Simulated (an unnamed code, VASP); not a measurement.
P: VASP beside the unnamed code

```
P
1.0
     1.68359   -5.22254    0.00000
     1.68359    5.22254    0.00000
     0.00000    0.00000    4.07126
P
4
Direct
  0.10528 0.89472 0.92713
  0.60528 0.39472 0.57287
  0.89472 0.10528 0.07287
  0.39472 0.60528 0.42713
```

Change from the starting cell: strain +0.015 along x and y, -0.030 along z, atoms carried along.

Alike in both runs: task single point; functional PBEsol; k mesh 16 × 16 × 12; occupations gaussian, width 0.15 eV; no spin polarisation.

|  | VASP | unnamed code |
| --- | --- | --- |
| version | VASP 6.6.1 | unnamed code |
| potentials or method | VASP PAW PBE potentials, release 64 (P) | scalar-relativistic, plane waves, PAW |
| plane-wave cutoff (eV) | 520 | 420 |
| valence electrons in the cell | 20 | 20 |

The unnamed code gave:

```
gap on the k mesh at the Fermi level (eV)                     : none
pressure (GPa)                                                : -0.3
traceless stress, the component that is largest in VASP (GPa) : 2.64
rms of the force components (eV/Å)                            : 0.241
```

Q: What did VASP give for the same quantities?

A: gap on the k mesh at the Fermi level (eV): none; pressure (GPa): -0.4; traceless stress, the component that is largest in VASP (GPa): 2.71; rms of the force components (eV/Å): 0.234.

VASP's potentials were made for PBE, not for PBEsol. Atom by atom the forces differ by 0.018 eV/Å (rms over components). A gap of «none» marks a metal or a gap that the smearing closes.

Time and hardware:

- unnamed code: 6.1 s of wall time on 2 threads of an AMD EPYC 9R45 (Zen 5), started by `dft run input.yaml --threads 2 --pin off --max-ram 5120MiB --backend cpu --events-out ev --progress --plain --runs-dir out`.

Each time is that of a single run on a shared host, so it is rough. A run may also have computed things that aren't shown. The unnamed code was a development build.
